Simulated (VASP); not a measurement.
Wanted: the native input for a VASP 6.6.1 run.

```yaml
Task: single point
Functional: PBE
Potentials_or_basis: VASP PAW PBE potentials, release 64 (Ta_pv, P)
Cutoff: 520 eV
k_mesh: 12 × 12 × 6
Occupations: gaussian, width 0.1 eV
Spin: no spin polarisation
Dipole_correction: no
Further_INCAR_settings: ALGO = Normal; EDIFF = 1e-06; NBANDS = 36
```

The structure of TaP3 lies in POSCAR:

```
TaP3
1.0
    4.8746833043      0.0000000000      0.0000000000
   -2.4373416521      4.2215995769      0.0000000000
    0.0000000000      0.0000000000      6.5276484554
Ta P
2 6
Direct
    0.0000000000      0.0000000000      0.0000000000
    0.0000000000      0.0000000000      0.5000000000
    0.4059256739      0.4059256739      0.2500000000
    0.0000000000      0.4059256739      0.7500000000
    0.5940743261      0.0000000000      0.2500000000
    0.5940743261      0.5940743261      0.7500000000
    0.0000000000      0.5940743261      0.2500000000
    0.4059256739      0.0000000000      0.7500000000
```

These files were run (other wordings do the same):

INCAR

```
ALGO = Normal ; EDIFF = 1E-6
ENCUT = 520 ; GGA = PE
ISIF = 2 ; ISMEAR = 0
LASPH = T ; LCHARG = F
LREAL = F ; LWAVE = F
NBANDS = 36 ; NELM = 100
PREC = Accurate ; SIGMA = 0.1
```

KPOINTS

```
k-points
0
Gamma
  12 12 6
```

Potentials or basis: VASP PAW PBE potentials, release 64 (Ta_pv, P).

Run with:

```sh
$ cat potpaw_PBE.64/Ta_pv/POTCAR potpaw_PBE.64/P/POTCAR > POTCAR
$ mpirun -np 1 vasp_std > vasp.out
```

Results of the run:

```yaml
Pressure: 0.0 GPa
Largest_force: 0.005 eV/Å
Band_gap_on_the_k_mesh: zero (bands 26 and 27 overlap by 0.98 eV)
```

Caveat: spin-orbit coupling is left out, which moves the levels of the heavy elements.

Run time: 5.9 min on 1 thread of Intel Xeon 8259CL, with other jobs on the host, peak memory 0.43 GiB.
